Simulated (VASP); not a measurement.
# Sb in VASP: notebook

Sb is run at these levels: PBE; tasks: single point, relaxation of cell and atoms.

Program: VASP 6.6.1. These are calculated values, not measurements. Logs are shortened: lines on timing, memory, paths and dates and some standing lists are left out, and cuts for length are marked.

## Step 1: The cell of the first run

The typed cell holds 2 atoms: a = 3.048 Å, b = 4.308 Å, c = 4.448 Å, α = 90.00°, β = 90.12°, γ = 90.00°.

## Step 2: Single point, PBE (biaxial strain in the a-b plane: -2.0 %)

File INCAR:

```
PREC = Accurate
ENCUT = 520
EDIFF = 1E-7
ISMEAR = 0
SIGMA = 0.1
LREAL = F
LASPH = T
NELM = 60
ALGO = Normal
ISIF = 2
LWAVE = F
LCHARG = F
GGA = PE
NBANDS = 12
```

File KPOINTS:

```
Automatic mesh
0
Gamma
  14 10 10
```

File POSCAR:

```
Sb
1.0
    3.0482684069      0.0000000000      0.0000000000
    0.0000000000      4.3084953933      0.0000000000
   -0.0093062883      0.0000000000      4.4478683647
Sb
2
Direct
    0.0001822398      0.7500000000      0.7499297071
    0.9998177602      0.2500000000      0.2500702929
```

Potentials or basis: VASP PAW PBE potentials, release 64 (Sb).

Command:

```console
$ cat potpaw_PBE.64/Sb/POTCAR > POTCAR
$ mpirun -np 1 vasp_std > vasp.out
```

OUTCAR:

```text
PREC = Accurate
   ENCUT = 520
   EDIFF = 1E-7
   ISMEAR = 0
   LREAL = F
   LASPH = T
   NELM = 60
   ISIF = 2
   GGA = PE

 ion  position               nearest neighbor table
   1  0.000  0.750  0.750-   2 3.10   2 3.10   2 3.10   2 3.10
   2  1.000  0.250  0.250-   1 3.10   1 3.10   1 3.10   1 3.10

  LATTYP: Found a simple monoclinic cell.
 ALAT       =     3.0482684069
 B/A-ratio  =     1.4134238913
 C/A-ratio  =     1.4591490993
 COS(beta)  =    -0.0020922984

  Lattice vectors:

 A1 = (   3.0482684069,   0.0000000000,   0.0000000000)
 A2 = (   0.0000000000,   4.3084953933,   0.0000000000)
 A3 = (  -0.0093062883,   0.0000000000,   4.4478683647)

Analysis of symmetry for initial positions (statically):
=====================================================================
 Subroutine PRICEL returns:
 Original cell was already a primitive cell.

 Routine SETGRP: Setting up the symmetry group for a
 simple monoclinic supercell.

 Subroutine GETGRP returns: Found  4 space group operations
 (whereof  2 operations were pure point group operations)
 out of a pool of  4 trial point group operations.

The static configuration has the point symmetry S_2 .
 The point group associated with its full space group is C_2h.

Analysis of symmetry for dynamics (positions and initial velocities):
=====================================================================
 Subroutine PRICEL returns:
 Original cell was already a primitive cell.

 Routine SETGRP: Setting up the symmetry group for a
 simple monoclinic supercell.

 Subroutine GETGRP returns: Found  4 space group operations
 (whereof  2 operations were pure point group operations)
 out of a pool of  4 trial point group operations.

The dynamic configuration has the point symmetry S_2 .
 The point group associated with its full space group is C_2h.

 Subroutine INISYM returns: Found  4 space group operations
 (whereof  2 operations are pure point group operations),
 and found     1 'primitive' translations

----------------------------------------------------------------------------------------

                                     Primitive cell

  volume of cell :      58.4159

  direct lattice vectors                    reciprocal lattice vectors
     3.048268407  0.000000000  0.000000000     0.328055101  0.000000000  0.000686391
     0.000000000  4.308495393  0.000000000     0.000000000  0.232099587  0.000000000
    -0.009306288  0.000000000  4.447868365     0.000000000  0.000000000  0.224826797

  length of vectors
     3.048268407  4.308495393  4.447878100     0.328055819  0.232099587  0.224826797

  position of ions in fractional coordinates (direct lattice)
     0.000182240  0.750000000  0.749929707
     0.999817760  0.250000000  0.250070293

  ion indices of the primitive-cell ions
   primitive index   ion index
                 1           1
                 2           2

----------------------------------------------------------------------------------------

 KPOINTS: Automatic mesh

Automatic generation of k-mesh.
 Grid dimensions read from file:
 generate k-points for:   14   10   10

 Generating k-lattice:

  Cartesian coordinates                     Fractional coordinates (reciprocal lattice)
     0.023432507  0.000000000  0.000049028     0.071428571  0.000000000  0.000000000
     0.000000000  0.023209959  0.000000000     0.000000000  0.100000000  0.000000000
     0.000000000  0.000000000  0.022482680     0.000000000  0.000000000  0.100000000

  Length of vectors
     0.023432559  0.023209959  0.022482680

  Shift w.r.t. Gamma in fractional coordinates (k-lattice)
     0.000000000  0.000000000  0.000000000

 Subroutine IBZKPT returns following result:
 ===========================================

 Found    432 irreducible k-points:

 Following reciprocal coordinates:
            Coordinates               Weight
  0.000000  0.000000  0.000000      1.000000
  0.071429  0.000000 -0.000000      2.000000
  0.142857  0.000000  0.000000      2.000000
  0.214286  0.000000  0.000000      2.000000
  0.285714  0.000000 -0.000000      2.000000
  0.357143  0.000000  0.000000      2.000000
[... 16 lines left out ...]
  0.428571  0.200000  0.000000      4.000000
  0.500000  0.200000 -0.000000      2.000000
 [... further k-points ...]
   k-points           NKPTS =    432   k-points in BZ     NKDIM =    432   number of bands    NBANDS=     12
   number of dos      NEDOS =    301   number of ions     NIONS =      2
   total plane-waves  NPLWV =  27648
   dimension x,y,z NGX =    24 NGY =   32 NGZ =   36
   dimension x,y,z NGXF=    48 NGYF=   64 NGZF=   72
   ions per type =               2
   NGX,Y,Z   is equivalent  to a cutoff of  13.09, 12.35, 13.46 a.u.
   NGXF,Y,Z  is equivalent  to a cutoff of  26.18, 24.69, 26.91 a.u.
 SYSTEM =  unknown system
   PREC   = accura    normal or accurate (medium, high low for compatibility)
   ISTART =      0    job   : 0-new  1-cont  2-samecut
   ICHARG =      2    charge: 1-file 2-atom 10-const
   ISPIN  =      1    spin polarized calculation?
   LNONCOLLINEAR =      F non collinear calculations
   LSORBIT =      F    spin-orbit coupling
   LASPH  =      T    aspherical Exc in radial PAW
   ENCUT  =  520.0 eV  38.22 Ry    6.18 a.u.   5.67  8.01  8.27*2*pi/ulx,y,z
   NELM   =     60;   NELMIN=  2; NELMDL= -5     # of ELM steps
   EDIFF  = 0.1E-06   stopping-criterion for ELM
   LREAL  =      F    real-space projection
   EDIFFG = 0.1E-05   stopping-criterion for IOM
   NSW    =      0    number of steps for IOM
   IBRION =     -1    ionic relax: 0-MD 1-quasi-New 2-CG
   NFREE  =      0    steps in history (QN), initial steepest desc. (CG)
   ISIF   =      2    stress and relaxation
   ISYM   =      2    0-nonsym 1-usesym 2-fastsym
   POTIM  = 0.5000    time-step for ionic-motion
   TEBEG  =    0.0;   TEEND  =   0.0 temperature during run
   PSTRESS=    0.0 pullay stress
   NELECT =      10.0000    total number of electrons
   NUPDOWN=      -1.0000    fix difference up-down
   EMIN   =  10.00;   EMAX   =-10.00  energy-range for DOS
   EFERMI =   0.00;   METHOD = LEGACY
   ISMEAR =     0;   SIGMA  =   0.10  broadening in eV -4-tet -1-fermi 0-gaus
   EFERMI_NEDOS =   21; number of points for ismear=-14 and -15
   IALGO  =     38    algorithm
   IMIX   =      4    mixing-type and parameters
     AMIX     =   0.40;   BMIX     =  1.00
     AMIX_MAG =   1.60;   BMIX_MAG =  1.00
  volume/ion in A,a.u.               =      29.21       197.10
  Fermi-wavevector in a.u.,A,eV,Ry     =   0.909001  1.717764 11.242271  0.826284
  Thomas-Fermi vector in A             =   2.032994
   LORBIT       =      0    0 simple, 1 ext, 2 COOP (PROOUT), +10 PAW based schemes
   GGA     = PE    functional components
   LHFCALC =     F    Hartree Fock is set to
   AEXX    =    0.0000 exact exchange contribution
   IVDW    =     0    specifies the selected vdW correction
   LEPSILON=     F    determine dielectric tensor
   LRPA    =     F    only Hartree local field effects (RPA)
 non-spin polarized calculation
 Gauss-broadening in eV      SIGMA  =   0.10
  energy-cutoff  :      520.00
  volume of cell :       58.42
 maximum number of plane-waves:      1600
   NGX = 11   NGY = 17   NGZ = 17

 number of electron      10.0000000 magnetization

 Free energy of the ion-electron system (eV)
  ---------------------------------------------------
  ext. energy  EPLUGINS =         0.00000000
  ---------------------------------------------------
  free energy    TOTEN  =        -8.17546944 eV

  energy without entropy =       -8.16962129  energy(sigma->0) =       -8.17254536

 E-fermi :   7.3880     XC(G=0):  -9.7144

 val. band max:        7.3741685584   @ k =   0.4286   0.0000   0.3000
 cond. band min:       7.3886872498   @ k =   0.2143   0.3000   0.1000
 fundamental gap:      0.0145186914
 Fermi energy:         7.3879872070

 k-point     1 :       0.0000    0.0000    0.0000
  band No.  band energies     occupation
      1      -5.1474      2.00000
      2      -0.1419      2.00000
      3       3.5631      2.00000
      4       3.9315      2.00000
      5       9.4918      0.00000
      6      10.5084      0.00000
      7      10.6542      0.00000
      8      11.0262      0.00000
      9      14.2481      0.00000
     10      14.4153      0.00000
     11      15.1338      0.00000
     12      15.8361      0.00000

 k-point     2 :       0.0714    0.0000   -0.0000
  band No.  band energies     occupation
      1      -5.0692      2.00000
      2      -0.0611      2.00000
      3       3.6369      2.00000
      4       4.0053      2.00000
      5       9.5646      0.00000
      6      10.0168      0.00000
      7      10.5867      0.00000
      8      10.7326      0.00000
      9      14.3092      0.00000
     10      14.3395      0.00000
     11      14.8849      0.00000
     12      16.5346      0.00000

 k-point     3 :       0.1429    0.0000    0.0000
  band No.  band energies     occupation
      1      -4.8362      2.00000
      2       0.1811      2.00000
      3       3.8533      2.00000
      4       4.2218      2.00000
      5       8.2171      0.00000
      6       9.7821      0.00000
      7      10.8160      0.00000
      8      10.9619      0.00000
      9      12.6891      0.00000
     10      14.4918      0.00000
     11      15.2787      0.00000
     12      17.2621      0.00000
[... 286 lines left out ...]
 k-point    23 :       0.4286    0.2000    0.0000
  band No.  band energies     occupation
      1      -2.4743      2.00000
      2       1.5454      2.00000
      3       2.3844      2.00000
      4       5.5482      2.00000
      5       5.8675      2.00000
      6       6.6637      2.00000
      7      11.0311      0.00000
      8      11.3425      0.00000
      9      12.1590      0.00000
     10      12.5465      0.00000
     11      13.2802      0.00000
     12      15.9639      0.00000

 k-point    24 :       0.5000    0.2000   -0.0000
  band No.  band energies     occupation
      1      -2.2104      2.00000
      2       1.8799      2.00000
      3       1.9417      2.00000
      4       5.0925      2.00000
      5       6.0258      2.00000
      6       6.7881      2.00000
      7      11.2077      0.00000
      8      11.5634      0.00000
      9      11.8763      0.00000
     10      12.2462      0.00000
     11      13.5231      0.00000
     12      15.6492      0.00000

 [... further k-points ...]

------------------------ aborting loop because EDIFF is reached ----------------------------------------

  FORCE on cell =-STRESS in cart. coord.  units (eV):
  Direction    XX          YY          ZZ          XY          YZ          ZX
  --------------------------------------------------------------------------------------
  -------------------------------------------------------------------------------------
  Total        1.2308705      0.4319401      0.1619315      0.0000000      0.0000000      0.0087517
  in kB       33.7592017     11.8468612      4.4413105      0.0000000      0.0000000      0.2400350
  external PRESSURE =      16.6824578 kB  Pullay stress =       0.0000000 kB

 VOLUME and BASIS-vectors are now :
 -----------------------------------------------------------------------------
  energy-cutoff  :      520.00
  volume of cell :       58.42
      direct lattice vectors                 reciprocal lattice vectors
     3.048268407  0.000000000  0.000000000     0.328055101  0.000000000  0.000686391
     0.000000000  4.308495393  0.000000000     0.000000000  0.232099587  0.000000000
    -0.009306288  0.000000000  4.447868365     0.000000000  0.000000000  0.224826797

 POSITION                                       TOTAL-FORCE (eV/Angst)
 -----------------------------------------------------------------------------------
     -0.00642      3.23137      3.33559        -0.000588      0.000000      0.001265
      3.04539      1.07712      1.11228         0.000588     -0.000000     -0.001265
 -----------------------------------------------------------------------------------
    total drift:                               -0.000000      0.000000     -0.000000

  FREE ENERGIE OF THE ION-ELECTRON SYSTEM (eV)
  ---------------------------------------------------
  free  energy   TOTEN  =        -8.1754694411 eV

  energy  without entropy=       -8.1696212876  energy(sigma->0) =       -8.17254536
```

It took 56 s on 1 thread of Intel Xeon 6975P-C (Granite Rapids), shared host; peak memory 0.37 GiB.

What came out:

```
Free energy            : -8.1755 eV
Pressure               : 1.7 GPa
Band gap on the k mesh : zero (bands 5 and 6 overlap by 8.67 eV)
```

Caveat: the cell differs from its parent crystal (biaxial strain in the a-b plane: -2.0 %); spin-orbit coupling is left out, which moves the levels of the heavy elements.

(Part 1 of 2 ends here.)

The gap in the log of VASP goes by the Fermi energy; the results here count the filled bands.